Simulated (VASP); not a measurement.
Cl: relaxation of shape and atoms at fixed volume with PBE

Cl:

```
CELL_PARAMETERS angstrom
2.70054 0.00000 0.00000
-1.35027 2.33873 0.00000
0.00000 0.00000 2.90407
ATOMIC_POSITIONS crystal
Cl 0.33333 0.66667 0.25000
Cl 0.66667 0.33333 0.75000
```

```yaml
Program: VASP 6.6.1
Task: relaxation of shape and atoms at fixed volume
Functional: PBE
Potentials_or_basis: VASP PAW PBE potentials, release 64 (Cl)
Cutoff: 500 eV
k_mesh: 14 × 14 × 8
Occupations: fermi-dirac, width 0.08 eV
Spin: no spin polarisation
Dipole_correction: no
Further_INCAR_settings: ALGO = Normal; EDIFF = 1e-07; IBRION = 2; EDIFFG = -0.005; NSW = 50; ISIF = 4
```

- Energy gained by relaxing: 815.9 meV/atom
- Ionic steps: 6
- Pressure after relaxing: 190.4 GPa
- Band gap on the k mesh: zero (bands 7 and 8 overlap by 7.61 eV)

Stress tensor (GPa, compression positive):
```
190.37   0.00   0.00
  0.00 190.37   0.00
  0.00   0.00 190.49
```

The path:
```
step  energy change (eV)  largest force (eV/Å)  pressure (GPa)  volume (Å³)
   1              0.0000                0.0000          220.75        18.34
   2             -1.4486                0.0000          200.57        18.34
   3             -1.6234                0.0000          192.13        18.34
   4             -1.6301                0.0000          191.15        18.34
   5             -1.6317                0.0000          190.06        18.34
   6             -1.6319                0.0000          190.41        18.34
```

Final structure:
```yaml
crystal:
  lattice:
    - [2.39243, 0.00000, 0.00000]
    - [-1.19622, 2.07191, 0.00000]
    - [0.00000, 0.00000, 3.70023]
  atoms:
    - { symbol: Cl, position: [0.33333, 0.66667, 0.25000] }
    - { symbol: Cl, position: [0.66667, 0.33333, 0.75000] }
```

Levels at points of the mesh, in eV from the Fermi level:
| k point | band 3 | band 4 | band 5 | band 6 | band 7 | band 8 | band 9 | band 10 | band 11 |
| --- | --- | --- | --- | --- | --- | --- | --- | --- | --- |
| (0.00, 0.00, 0.00) | -14.02 | 0.08 | 0.08 | 2.64 | 2.64 | 4.30 | 9.22 | 12.39 | 12.39 |
| (0.50, 0.00, 0.00) | -10.33 | -8.37 | -8.28 | -4.81 | -4.28 | 1.20 | 3.05 | 9.61 | 10.87 |
| (0.00, 0.00, 0.50) | -4.37 | -4.37 | 1.38 | 1.38 | 1.38 | 1.38 | 11.59 | 11.59 | 11.59 |
| (0.50, 0.00, 0.50) | -13.29 | -13.29 | -2.28 | -2.28 | -0.97 | -0.97 | 6.78 | 6.78 | 8.49 |

Wall time 74 s on 1 thread of Intel Xeon 8481C (shared host), peak memory 0.14 GiB.

Caveat: a cell axis changed by over 15 % at a fixed basis, so the end point is rough.
